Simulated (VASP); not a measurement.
# CsNa3 (I4mm) in VASP: single point with LDA

Aim: the single point of CsNa3 with LDA.

All numbers are computed with VASP 6.6.1; they aren't measurements. Logs are shortened: lines on timing, memory, paths and dates and some standing lists are left out, and cuts for length are marked.

### 1 The cell of the first run

The structure is tetragonal, space group I4mm (No. 107). The conventional cell has a = 6.691 Å, b = 6.691 Å, c = 9.462 Å, α = 90.00°, β = 90.00°, γ = 90.00°. Within 5.4 Å of Cs (site symmetry 4mm) lie 14 Na at 4.10 to 4.93 Å. Na (site symmetry 2mm) has 10 Na at 3.99 to 4.73 Å and 4 Cs at 4.10 Å within 5.2 Å. Within 5.2 Å of Na (site symmetry 4mm) lie 8 Na at 3.99 to 4.22 Å and 6 Cs at 4.53 to 4.93 Å.

### 2 Single point, LDA

INCAR

```
  PREC = Accurate
  ENCUT = 500
  EDIFF = 1E-6
  ISMEAR = 1
  SIGMA = 0.1
  LREAL = F
  LASPH = T
  NELM = 120
  ALGO = Normal
  ISIF = 2
  LWAVE = F
  LCHARG = T
  GGA = CA
  LELF = T
  LVHAR = T
  NBANDS = 23
  GGA_COMPAT = F
```

KPOINTS

```
regular mesh
0
Gamma
  4 4 4
```

POSCAR

```
CsNa3
1.0
    0.0000000000      4.7311220000      4.7311220000
    4.7311220000      0.0000000000      4.7311220000
    4.7311220000      4.7311220000      0.0000000000
Cs Na
1 3
Direct
    0.0000000000      0.0000000000      0.0000000000
    0.2500000000      0.2500000000      0.2500000000
    0.7500000000      0.7500000000      0.7500000000
    0.5211366352      0.5211366352      0.4788633648
```

Potentials or basis: VASP PAW LDA potentials, release 64 (Cs_sv, Na_pv).

On the command line:

```console
cat potpaw_LDA.64/Cs_sv/POTCAR potpaw_LDA.64/Na_pv/POTCAR > POTCAR
mpirun -np 1 vasp_std > vasp.out
```

OUTCAR:

```text
PREC = Accurate
   ENCUT = 500
   EDIFF = 1E-6
   ISMEAR = 1
   LREAL = F
   LASPH = T
   NELM = 120
   ISIF = 2
   GGA = CA

 ion  position               nearest neighbor table
   1  0.000  0.000  0.000-
   2  0.250  0.250  0.250-
   3  0.750  0.750  0.750-
   4  0.521  0.521  0.479-

  LATTYP: Found a face centered cubic cell.
 ALAT       =     9.4622440000

  Lattice vectors:

 A1 = (   0.0000000000,   4.7311220000,   4.7311220000)
 A2 = (   4.7311220000,   0.0000000000,   4.7311220000)
 A3 = (   4.7311220000,   4.7311220000,   0.0000000000)

Analysis of symmetry for initial positions (statically):
=====================================================================
 Subroutine PRICEL returns:
 Original cell was already a primitive cell.

 Routine SETGRP: Setting up the symmetry group for a
 face centered cubic supercell.

 Subroutine GETGRP returns: Found  8 space group operations
 (whereof  8 operations were pure point group operations)
 out of a pool of 48 trial point group operations.

The static configuration has the point symmetry C_4v.

Analysis of symmetry for dynamics (positions and initial velocities):
=====================================================================
 Subroutine PRICEL returns:
 Original cell was already a primitive cell.

 Routine SETGRP: Setting up the symmetry group for a
 face centered cubic supercell.

 Subroutine GETGRP returns: Found  8 space group operations
 (whereof  8 operations were pure point group operations)
 out of a pool of 48 trial point group operations.

The dynamic configuration has the point symmetry C_4v.

 Subroutine INISYM returns: Found  8 space group operations
 (whereof  8 operations are pure point group operations),
 and found     1 'primitive' translations

----------------------------------------------------------------------------------------

                                     Primitive cell

  volume of cell :     211.7983

  direct lattice vectors                    reciprocal lattice vectors
     0.000000000  4.731122000  4.731122000    -0.105683176  0.105683176  0.105683176
     4.731122000  0.000000000  4.731122000     0.105683176 -0.105683176  0.105683176
     4.731122000  4.731122000  0.000000000     0.105683176  0.105683176 -0.105683176

  length of vectors
     6.690816898  6.690816898  6.690816898     0.183048631  0.183048631  0.183048631

  position of ions in fractional coordinates (direct lattice)
     0.000000000  0.000000000  0.000000000
     0.250000000  0.250000000  0.250000000
     0.750000000  0.750000000  0.750000000
     0.521136635  0.521136635  0.478863365

  ion indices of the primitive-cell ions
   primitive index   ion index
                 1           1
                 2           2
                 3           3
                 4           4

----------------------------------------------------------------------------------------

 KPOINTS: regular mesh

Automatic generation of k-mesh.
 Grid dimensions read from file:
 generate k-points for:    4    4    4

 Generating k-lattice:

  Cartesian coordinates                     Fractional coordinates (reciprocal lattice)
    -0.026420794  0.026420794  0.026420794     0.250000000  0.000000000  0.000000000
     0.026420794 -0.026420794  0.026420794     0.000000000  0.250000000  0.000000000
     0.026420794  0.026420794 -0.026420794     0.000000000  0.000000000  0.250000000

  Length of vectors
     0.045762158  0.045762158  0.045762158

  Shift w.r.t. Gamma in fractional coordinates (k-lattice)
     0.000000000  0.000000000  0.000000000

 Subroutine IBZKPT returns following result:
 ===========================================

 Found     13 irreducible k-points:

 Following reciprocal coordinates:
            Coordinates               Weight
  0.000000  0.000000  0.000000      1.000000
  0.250000  0.000000  0.000000      8.000000
  0.500000  0.000000  0.000000      4.000000
  0.250000  0.250000  0.000000      2.000000
  0.000000  0.250000  0.250000      4.000000
  0.500000  0.250000  0.000000      8.000000
  0.000000  0.500000  0.250000     16.000000
 -0.250000  0.250000  0.000000      4.000000
  0.000000 -0.250000  0.250000      8.000000
  0.500000  0.500000  0.000000      1.000000
  0.000000  0.500000  0.500000      2.000000
 -0.250000  0.500000  0.250000      4.000000
  0.250000 -0.250000  0.500000      2.000000
   k-points           NKPTS =     13   k-points in BZ     NKDIM =     13   number of bands    NBANDS=     23
   number of dos      NEDOS =    301   number of ions     NIONS =      4
   total plane-waves  NPLWV = 125000
   dimension x,y,z NGX =    50 NGY =   50 NGZ =   50
   dimension x,y,z NGXF=   100 NGYF=  100 NGZF=  100
   ions per type =               1   3
   NGX,Y,Z   is equivalent  to a cutoff of  12.42, 12.42, 12.42 a.u.
   NGXF,Y,Z  is equivalent  to a cutoff of  24.85, 24.85, 24.85 a.u.
 SYSTEM =  unknown system
   PREC   = accura    normal or accurate (medium, high low for compatibility)
   ISTART =      0    job   : 0-new  1-cont  2-samecut
   ICHARG =      2    charge: 1-file 2-atom 10-const
   ISPIN  =      1    spin polarized calculation?
   LNONCOLLINEAR =      F non collinear calculations
   LSORBIT =      F    spin-orbit coupling
   LASPH  =      T    aspherical Exc in radial PAW
   ENCUT  =  500.0 eV  36.75 Ry    6.06 a.u.  12.20 12.20 12.20*2*pi/ulx,y,z
   NELM   =    120;   NELMIN=  2; NELMDL= -5     # of ELM steps
   EDIFF  = 0.1E-05   stopping-criterion for ELM
   LREAL  =      F    real-space projection
   EDIFFG = 0.1E-04   stopping-criterion for IOM
   NSW    =      0    number of steps for IOM
   IBRION =     -1    ionic relax: 0-MD 1-quasi-New 2-CG
   NFREE  =      0    steps in history (QN), initial steepest desc. (CG)
   ISIF   =      2    stress and relaxation
   ISYM   =      2    0-nonsym 1-usesym 2-fastsym
   POTIM  = 0.5000    time-step for ionic-motion
   TEBEG  =    0.0;   TEEND  =   0.0 temperature during run
   PSTRESS=    0.0 pullay stress
   NELECT =      30.0000    total number of electrons
   NUPDOWN=      -1.0000    fix difference up-down
   EMIN   =  10.00;   EMAX   =-10.00  energy-range for DOS
   EFERMI =   0.00;   METHOD = LEGACY
   ISMEAR =     1;   SIGMA  =   0.10  broadening in eV -4-tet -1-fermi 0-gaus
   EFERMI_NEDOS =   21; number of points for ismear=-14 and -15
   IALGO  =     38    algorithm
   IMIX   =      4    mixing-type and parameters
     AMIX     =   0.40;   BMIX     =  1.00
     AMIX_MAG =   1.60;   BMIX_MAG =  1.00
  volume/ion in A,a.u.               =      52.95       357.32
  Fermi-wavevector in a.u.,A,eV,Ry     =   0.853377  1.612649  9.908482  0.728253
  Thomas-Fermi vector in A             =   1.969810
   LORBIT       =      0    0 simple, 1 ext, 2 COOP (PROOUT), +10 PAW based schemes
   GGA     = CA    functional components
   LHFCALC =     F    Hartree Fock is set to
   AEXX    =    0.0000 exact exchange contribution
   IVDW    =     0    specifies the selected vdW correction
   LEPSILON=     F    determine dielectric tensor
   LRPA    =     F    only Hartree local field effects (RPA)
 non-spin polarized calculation
 Methfessel and Paxton  Order N= 1 SIGMA  =   0.10
  energy-cutoff  :      500.00
  volume of cell :      211.80
 maximum number of plane-waves:      5410
 NGX is ok and might be reduce to    50

 number of electron      30.0000004 magnetization

 Free energy of the ion-electron system (eV)
  ---------------------------------------------------
  ext. energy  EPLUGINS =         0.00000000
  ---------------------------------------------------
  free energy    TOTEN  =        -5.02611494 eV

  energy without entropy =       -5.02474198  energy(sigma->0) =       -5.02565729

 E-fermi :   0.2660     XC(G=0):  -6.3759

 val. band max:        0.2659358800   @ k =   0.5000   0.5000   0.0000
 cond. band min:       0.2673224627   @ k =  -0.2500   0.2500   0.0000
 fundamental gap:      0.0013865826
 Fermi energy:         0.2659757460

 k-point     1 :       0.0000    0.0000    0.0000
  band No.  band energies     occupation
      1     -24.9683      2.00000
      2     -24.9682      2.00000
      3     -24.9682      2.00000
      4     -24.9674      2.00000
      5     -24.9664      2.00000
      6     -24.9664      2.00000
[... 15 lines left out ...]
     22       2.8702      0.00000
     23       2.8979      0.00000

 k-point     2 :       0.2500    0.0000    0.0000
  band No.  band energies     occupation
      1     -24.9682      2.00000
      2     -24.9682      2.00000
      3     -24.9682      2.00000
      4     -24.9675      2.00000
      5     -24.9664      2.00000
      6     -24.9664      2.00000
[... 15 lines left out ...]
     22       3.7467      0.00000
     23       3.7483      0.00000

 k-point     3 :       0.5000    0.0000    0.0000
  band No.  band energies     occupation
      1     -24.9681      2.00000
      2     -24.9681      2.00000
      3     -24.9679      2.00000
      4     -24.9678      2.00000
      5     -24.9665      2.00000
      6     -24.9665      2.00000
[... 15 lines left out ...]
     22       3.2050      0.00000
     23       3.2079      0.00000

 k-point     4 :       0.2500    0.2500    0.0000
  band No.  band energies     occupation
      1     -24.9683      2.00000
      2     -24.9683      2.00000
      3     -24.9680      2.00000
      4     -24.9677      2.00000
      5     -24.9663      2.00000
      6     -24.9663      2.00000
[... 15 lines left out ...]
     22       3.5610      0.00000
     23       4.1344      0.00000

 k-point     5 :       0.0000    0.2500    0.2500
  band No.  band energies     occupation
      1     -24.9685      2.00000
      2     -24.9684      2.00000
      3     -24.9678      2.00000
      4     -24.9673      2.00000
      5     -24.9668      2.00000
      6     -24.9661      2.00000
[... 148 lines left out ...]
 k-point    11 :       0.0000    0.5000    0.5000
  band No.  band energies     occupation
      1     -24.9688      2.00000
      2     -24.9686      2.00000
      3     -24.9674      2.00000
      4     -24.9673      2.00000
      5     -24.9673      2.00000
      6     -24.9658      2.00000
[... 15 lines left out ...]
     22       3.4067      0.00000
     23       5.0619      0.00000

 k-point    12 :      -0.2500    0.5000    0.2500
  band No.  band energies     occupation
      1     -24.9687      2.00000
      2     -24.9685      2.00000
      3     -24.9678      2.00000
      4     -24.9672      2.00000
      5     -24.9668      2.00000
      6     -24.9661      2.00000
[... 15 lines left out ...]
     22       3.6296      0.00000
     23       4.7152      0.00000

 k-point    13 :       0.2500   -0.2500    0.5000
  band No.  band energies     occupation
      1     -24.9688      2.00000
      2     -24.9679      2.00000
      3     -24.9679      2.00000
      4     -24.9674      2.00000
      5     -24.9673      2.00000
      6     -24.9658      2.00000
[... 15 lines left out ...]
     22       3.6269      0.00000
     23       4.7242      0.00000

------------------------ aborting loop because EDIFF is reached ----------------------------------------

  FORCE on cell =-STRESS in cart. coord.  units (eV):
  Direction    XX          YY          ZZ          XY          YZ          ZX
  --------------------------------------------------------------------------------------
  -------------------------------------------------------------------------------------
  Total       -0.7401434     -0.7401434     -0.7312357      0.0000000     -0.0000000      0.0000000
  in kB       -5.5989170     -5.5989170     -5.5315332      0.0000000     -0.0000000      0.0000000
  external PRESSURE =      -5.5764557 kB  Pullay stress =       0.0000000 kB

 VOLUME and BASIS-vectors are now :
 -----------------------------------------------------------------------------
  energy-cutoff  :      500.00
  volume of cell :      211.80
      direct lattice vectors                 reciprocal lattice vectors
     0.000000000  4.731122000  4.731122000    -0.105683176  0.105683176  0.105683176
     4.731122000  0.000000000  4.731122000     0.105683176 -0.105683176  0.105683176
     4.731122000  4.731122000  0.000000000     0.105683176  0.105683176 -0.105683176

 POSITION                                       TOTAL-FORCE (eV/Angst)
 -----------------------------------------------------------------------------------
      0.00000      0.00000      0.00000         0.000000      0.000000      0.031852
      2.36556      2.36556      2.36556         0.000000      0.000000      0.008225
      7.09668      7.09668      7.09668         0.000000      0.000000      0.008225
      4.73112      4.73112      4.93112         0.000000      0.000000     -0.048303
 -----------------------------------------------------------------------------------
    total drift:                               -0.000000     -0.000000     -0.000054

  FREE ENERGIE OF THE ION-ELECTRON SYSTEM (eV)
  ---------------------------------------------------
  free  energy   TOTEN  =        -5.0261149398 eV

  energy  without entropy=       -5.0247419802  energy(sigma->0) =       -5.02565729
```

Wall time 55 s (1 thread of Intel Xeon 8481C, shared host); peak memory 0.28 GiB.

What came out:

| Property | Result |
| --- | --- |
| Free energy | -5.0261 eV |
| Pressure | -0.6 GPa |
| Largest force | 0.048 eV/Å |
| Band gap on the k mesh | zero (bands 15 and 16 overlap by 1.63 eV) |

Forces in eV/Å, atoms in the order of the input:
```
Cs   0.000  0.000  0.032
Na   0.000  0.000  0.008
Na   0.000  0.000  0.008
Na   0.000  0.000 -0.048
```

Levels at points of the mesh, in eV from the Fermi level:
| k point | band 13 | band 14 | band 15 | band 16 | band 17 | band 18 |
| --- | --- | --- | --- | --- | --- | --- |
| (0.00, 0.00, 0.00) | -10.10 | -2.60 | 1.17 | 1.17 | 1.17 | 2.29 |
| (0.50, 0.00, 0.00) | -10.10 | -1.27 | -1.17 | 1.00 | 1.00 | 1.95 |
| (0.50, 0.50, 0.00) | -10.11 | -0.97 | -0.69 | 0.00 | 1.02 | 1.02 |
| (0.00, 0.50, 0.50) | -10.11 | -0.96 | -0.70 | -0.01 | 1.03 | 1.03 |

Caveat: spin-orbit coupling is left out, which moves the levels of the heavy elements.
